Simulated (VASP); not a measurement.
Wanted: the native input for a VASP 6.6.1 run.

| Property | Result |
| --- | --- |
| Task | single point |
| Functional | PBEsol |
| Potentials or basis | VASP PAW PBE potentials, release 64 (W_sv) |
| Cutoff | 520 eV |
| k mesh | 20 × 20 × 20 |
| Occupations | gaussian, width 0.15 eV |
| Spin | no spin polarisation |
| Dipole correction | no |
| Further INCAR settings | ALGO = Fast; EDIFF = 1e-06; NBANDS = 13 |

The structure of W lies in POSCAR:

```
W
1.0
    0.0000000000      2.0604500000      1.9691000000
    2.0604500000      0.0000000000      1.9691000000
    2.0604500000      2.0604500000      0.0000000000
W
1
Direct
    0.0000000000      0.0000000000      0.0000000000
```

This cell differs from its parent crystal: strain +0.015 along x and y, -0.030 along z.

The input as run:

INCAR

```
ALGO = Fast
EDIFF = 1E-6
ENCUT = 520
GGA = PS
ISIF = 2
ISMEAR = 0
LASPH = T
LCHARG = F
LREAL = F
LWAVE = F
NBANDS = 13
NELM = 80
PREC = Accurate
SIGMA = 0.15
```

KPOINTS

```
k-points
0
Gamma
  20 20 20
```

Potentials or basis: VASP PAW PBE potentials, release 64 (W_sv).

Launch:

```sh
$ cat potpaw_PBE.64/W_sv/POTCAR > POTCAR
$ mpirun -np 1 vasp_std > vasp.out
```

Results of the run:

The pressure is -12.1 GPa and the band gap on the k mesh is zero (bands 7 and 8 overlap by 4.07 eV).

Caveat: the cell differs from its parent crystal (strain +0.015 along x and y, -0.030 along z); the stress differs along the axes, from -21 to -7 GPa; the PAW data sets were made with another functional, which shifts forces and pressure a little; spin-orbit coupling is left out, which moves the levels of the heavy elements.

It took 100 s on 1 thread of Intel(R) Xeon(R) Platinum 8259CL CPU @ 2.50GHz (Skylake/Cascade Lake) (shared host), peak memory 0.25 GiB.
